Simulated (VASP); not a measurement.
CsRe3: single point with PBE

The system is CsRe3.

```
CELL_PARAMETERS angstrom
-2.15086 2.15086 4.80451
2.15086 -2.15086 4.80451
2.15086 2.15086 -4.80451
ATOMIC_POSITIONS crystal
Cs 0.00000 0.00000 0.00000
Re 0.50000 0.50000 0.00000
Re 0.25000 0.75000 0.50000
Re 0.75000 0.25000 0.50000
```

```yaml
Program: VASP 6.6.1
Task: single point
Functional: PBE
Potentials_or_basis: VASP PAW PBE potentials, release 64 (Cs_sv, Re)
Cutoff: 520 eV
k_mesh: 6 × 6 × 6
Occupations: gaussian, width 0.1 eV
Spin: no spin polarisation
```

```yaml
Pressure: -20.5 GPa
Band_gap_on_the_k_mesh: zero (bands 15 and 16 overlap by 0.71 eV)
```

Stress tensor (GPa, compression positive):
```
-19.83   0.00   0.00
  0.00 -19.83   0.00
  0.00   0.00 -21.92
```

Levels at points of the mesh, in eV from the Fermi level:
```tsv
k point	band 12	band 13	band 14	band 15	band 16	band 17	band 18	band 19
(0.00, 0.00, 0.00)	-1.05	-1.04	-1.04	-0.36	0.03	0.32	0.32	1.45
(0.50, 0.00, 0.00)	-1.27	-1.20	-0.75	-0.65	-0.37	0.32	0.53	0.81
(0.50, 0.50, 0.00)	-1.09	-0.72	-0.34	-0.20	-0.18	-0.16	0.64	1.09
(0.50, 0.50, 0.50)	-1.58	-0.62	-0.23	0.35	0.35	1.09	1.09	1.47
```

It took 6 min on 1 thread of Intel Xeon 8259CL (shared host), peak memory 0.28 GiB.

Caveat: the cell stands under tension; spin-orbit coupling is left out, which moves the levels of the heavy elements.
